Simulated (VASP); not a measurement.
# Ge (Fd-3m) in VASP: single point with PBE

Aim: the single point of Ge with PBE.

All numbers are computed with VASP 6.6.1; they aren't measurements. Logs are shortened: lines on timing, memory, paths and dates and some standing lists are left out, and cuts for length are marked.

## Step 1: The cell of the first run

It takes space group Fd-3m (No. 227, cubic). Conventional cell: a = 5.762 Å, b = 5.762 Å, c = 5.762 Å, α = 90.00°, β = 90.00°, γ = 90.00°. Ge (site symmetry -43m) has 4 Ge at 2.49 Å within 3.3 Å.

## Step 2: Single point, PBE

Contents of INCAR:

```
SYSTEM = Ge
PREC     = Accurate       ! precision mode
ENCUT    = 500            ! plane-wave cutoff, eV
EDIFF    = 1E-6           ! SCF threshold, eV
ISMEAR   = 0              ! smearing method
SIGMA    = 0.1            ! smearing width, eV
LREAL    = .FALSE.        ! projectors in reciprocal space
LASPH    = .TRUE.         ! aspherical terms in the spheres
NELM     = 120            ! most SCF steps
ALGO     = Normal         ! electronic algorithm
ISIF     = 2              ! what is computed and relaxed
LWAVE    = .FALSE.        ! write WAVECAR
LCHARG   = .TRUE.         ! write CHGCAR
GGA      = PE             ! functional
LELF     = .TRUE.         ! ELF
LVHAR    = .TRUE.       
NBANDS   = 21             ! bands
GGA_COMPAT= .FALSE.
```

Contents of KPOINTS:

```
Automatic mesh
0
G
  12 12 12
  0 0 0
```

Contents of POSCAR:

```
Ge
1.0
    0.0000000000      2.8808467844      2.8808467844
    2.8808467844      0.0000000000      2.8808467844
    2.8808467844      2.8808467844      0.0000000000
Ge
2
Direct
    0.0000000000      0.0000000000      0.0000000000
    0.2500000000      0.2500000000      0.2500000000
```

Potentials or basis: VASP PAW PBE potentials, release 64 (Ge_d).

Launch:

```console
> cat potpaw_PBE.64/Ge_d/POTCAR > POTCAR
> mpirun -np 1 vasp_std > vasp.out
```

OUTCAR:

```text
SYSTEM = Ge
   PREC = Accurate
   ENCUT = 500
   EDIFF = 1E-6
   ISMEAR = 0
   LREAL = .FALSE.
   LASPH = .TRUE.
   NELM = 120
   ISIF = 2
   GGA = PE

 ion  position               nearest neighbor table
   1  0.000  0.000  0.000-   2 2.49   2 2.49   2 2.49   2 2.49
   2  0.250  0.250  0.250-   1 2.49   1 2.49   1 2.49   1 2.49

  LATTYP: Found a face centered cubic cell.
 ALAT       =     5.7616935688

  Lattice vectors:

 A1 = (   0.0000000000,   2.8808467844,   2.8808467844)
 A2 = (   2.8808467844,   0.0000000000,   2.8808467844)
 A3 = (   2.8808467844,   2.8808467844,   0.0000000000)

Analysis of symmetry for initial positions (statically):
=====================================================================
 Subroutine PRICEL returns:
 Original cell was already a primitive cell.

 Routine SETGRP: Setting up the symmetry group for a
 face centered cubic supercell.

 Subroutine GETGRP returns: Found 48 space group operations
 (whereof 24 operations were pure point group operations)
 out of a pool of 48 trial point group operations.

The static configuration has the point symmetry T_d .
 The point group associated with its full space group is O_h .

Analysis of symmetry for dynamics (positions and initial velocities):
=====================================================================
 Subroutine PRICEL returns:
 Original cell was already a primitive cell.

 Routine SETGRP: Setting up the symmetry group for a
 face centered cubic supercell.

 Subroutine GETGRP returns: Found 48 space group operations
 (whereof 24 operations were pure point group operations)
 out of a pool of 48 trial point group operations.

The dynamic configuration has the point symmetry T_d .
 The point group associated with its full space group is O_h .

 Subroutine INISYM returns: Found 48 space group operations
 (whereof 24 operations are pure point group operations),
 and found     1 'primitive' translations

----------------------------------------------------------------------------------------

                                     Primitive cell

  volume of cell :      47.8179

  direct lattice vectors                    reciprocal lattice vectors
     0.000000000  2.880846784  2.880846784    -0.173560081  0.173560081  0.173560081
     2.880846784  0.000000000  2.880846784     0.173560081 -0.173560081  0.173560081
     2.880846784  2.880846784  0.000000000     0.173560081  0.173560081 -0.173560081

  length of vectors
     4.074132594  4.074132594  4.074132594     0.300614878  0.300614878  0.300614878

  position of ions in fractional coordinates (direct lattice)
[... 79 lines left out ...]
   EDIFF  = 0.1E-05   stopping-criterion for ELM
   LREAL  =      F    real-space projection
   EDIFFG = 0.1E-04   stopping-criterion for IOM
   NSW    =      0    number of steps for IOM
   IBRION =     -1    ionic relax: 0-MD 1-quasi-New 2-CG
   NFREE  =      0    steps in history (QN), initial steepest desc. (CG)
   ISIF   =      2    stress and relaxation
   ISYM   =      2    0-nonsym 1-usesym 2-fastsym
   POTIM  = 0.5000    time-step for ionic-motion
   TEBEG  =    0.0;   TEEND  =   0.0 temperature during run
   PSTRESS=    0.0 pullay stress
   NELECT =      28.0000    total number of electrons
   NUPDOWN=      -1.0000    fix difference up-down
   EMIN   =  10.00;   EMAX   =-10.00  energy-range for DOS
   EFERMI =   0.00;   METHOD = LEGACY
   ISMEAR =     0;   SIGMA  =   0.10  broadening in eV -4-tet -1-fermi 0-gaus
   EFERMI_NEDOS =   21; number of points for ismear=-14 and -15
   IALGO  =     38    algorithm
   IMIX   =      4    mixing-type and parameters
     AMIX     =   0.40;   BMIX     =  1.00
     AMIX_MAG =   1.60;   BMIX_MAG =  1.00
  volume/ion in A,a.u.               =      23.91       161.35
  Fermi-wavevector in a.u.,A,eV,Ry     =   1.369611  2.588190 25.522288  1.875835
  Thomas-Fermi vector in A             =   2.495471
   LORBIT       =      0    0 simple, 1 ext, 2 COOP (PROOUT), +10 PAW based schemes
   GGA     = PE    functional components
   LHFCALC =     F    Hartree Fock is set to
   AEXX    =    0.0000 exact exchange contribution
   IVDW    =     0    specifies the selected vdW correction
   LEPSILON=     F    determine dielectric tensor
   LRPA    =     F    only Hartree local field effects (RPA)
 non-spin polarized calculation
 Gauss-broadening in eV      SIGMA  =   0.10
  energy-cutoff  :      500.00
  volume of cell :       47.82
 maximum number of plane-waves:      1243
 NGX is ok and might be reduce to    30

 number of electron      27.9999979 magnetization

 Free energy of the ion-electron system (eV)
  ---------------------------------------------------
  ext. energy  EPLUGINS =         0.00000000
  ---------------------------------------------------
  free energy    TOTEN  =        -9.03576981 eV

  energy without entropy =       -9.03532361  energy(sigma->0) =       -9.03554671

 E-fermi :   4.4537     XC(G=0):  -9.6686

 val. band max:        4.3203089517   @ k =   0.0833   0.0000   0.0000
 cond. band min:       4.4746113779   @ k =   0.0000   0.0000   0.0000
 fundamental gap:      0.1543024263
 Fermi energy:         4.4536649769

 k-point     1 :       0.0000    0.0000    0.0000
  band No.  band energies     occupation
      1     -20.2715      2.00000
      2     -20.2715      2.00000
      3     -20.2715      2.00000
      4     -20.2394      2.00000
      5     -20.2394      2.00000
      6     -20.0565      2.00000
[... 565 lines left out ...]
     20      13.9701      0.00000
     21      14.5835      0.00000

 [... further k-points ...]

------------------------ aborting loop because EDIFF is reached ----------------------------------------

  FORCE on cell =-STRESS in cart. coord.  units (eV):
  Direction    XX          YY          ZZ          XY          YZ          ZX
  --------------------------------------------------------------------------------------
  -------------------------------------------------------------------------------------
  Total       -0.0364354     -0.0364354     -0.0364354     -0.0000000      0.0000000     -0.0000000
  in kB       -1.2207966     -1.2207966     -1.2207966     -0.0000000      0.0000000     -0.0000000
  external PRESSURE =      -1.2207966 kB  Pullay stress =       0.0000000 kB

 VOLUME and BASIS-vectors are now :
 -----------------------------------------------------------------------------
  energy-cutoff  :      500.00
  volume of cell :       47.82
      direct lattice vectors                 reciprocal lattice vectors
     0.000000000  2.880846784  2.880846784    -0.173560081  0.173560081  0.173560081
     2.880846784  0.000000000  2.880846784     0.173560081 -0.173560081  0.173560081
     2.880846784  2.880846784  0.000000000     0.173560081  0.173560081 -0.173560081

 POSITION                                       TOTAL-FORCE (eV/Angst)
 -----------------------------------------------------------------------------------
      0.00000      0.00000      0.00000         0.000000      0.000000      0.000000
      1.44042      1.44042      1.44042        -0.000000     -0.000000     -0.000000
 -----------------------------------------------------------------------------------
    total drift:                                0.000000      0.000000      0.000000

  FREE ENERGIE OF THE ION-ELECTRON SYSTEM (eV)
  ---------------------------------------------------
  free  energy   TOTEN  =        -9.0357698118 eV

  energy  without entropy=       -9.0353236132  energy(sigma->0) =       -9.03554671
```

OSZICAR:

```text
N       E                     dE             d eps       ncg     rms          rms(c)
DAV:   1     0.188334579184E+03    0.18833E+03   -0.14152E+04  3311   0.348E+03
DAV:   2     0.186762729993E+02   -0.16966E+03   -0.16469E+03  3029   0.617E+02
DAV:   3    -0.817217892249E+01   -0.26848E+02   -0.26664E+02  3479   0.142E+02
DAV:   4    -0.909134946572E+01   -0.91917E+00   -0.91828E+00  3424   0.307E+01
DAV:   5    -0.910677655735E+01   -0.15427E-01   -0.15427E-01  3427   0.442E+00    0.297E+00
DAV:   6    -0.905931974809E+01    0.47457E-01   -0.19266E-02  3705   0.148E+00    0.176E+00
DAV:   7    -0.903395185216E+01    0.25368E-01   -0.41248E-02  3228   0.193E+00    0.144E-01
DAV:   8    -0.903557497375E+01   -0.16231E-02   -0.57265E-03  3409   0.978E-01    0.408E-02
DAV:   9    -0.903573796933E+01   -0.16300E-03   -0.24585E-04  3423   0.222E-01    0.154E-02
DAV:  10    -0.903576763345E+01   -0.29664E-04   -0.50609E-05  3920   0.665E-02    0.569E-03
DAV:  11    -0.903576988220E+01   -0.22488E-05   -0.71181E-06  3777   0.440E-02    0.166E-03
DAV:  12    -0.903576981184E+01    0.70360E-07   -0.44072E-07  2142   0.137E-02
   1 F= -.90357698E+01 E0= -.90355467E+01  d E =-.446199E-03
```

stdout:

```text
POSCAR found type information on POSCAR Ge
 POSCAR found :  1 types and       2 ions
 scaLAPACK will be used
 LDA part: xc-table for (Slater+PW92), standard interpolation
 POSCAR, INCAR and KPOINTS ok, starting setup
 FFT: planning ... GRIDC
 FFT: planning ... GRID_SOFT
 FFT: planning ... GRID
 WAVECAR not read
 entering main loop
```

Run time: 58 s. Hardware: 1 thread of Intel Xeon 8481C, shared host; peak memory 0.2 GiB.

Results:

- Free energy: -9.0358 eV
- Pressure: -0.1 GPa
- Band gap on the k mesh: zero (filled and empty bands touch)

Caveat: semilocal functionals underestimate gaps, and a narrow one can read as zero.

The gap in the log of VASP goes by the Fermi energy; the results here count the filled bands.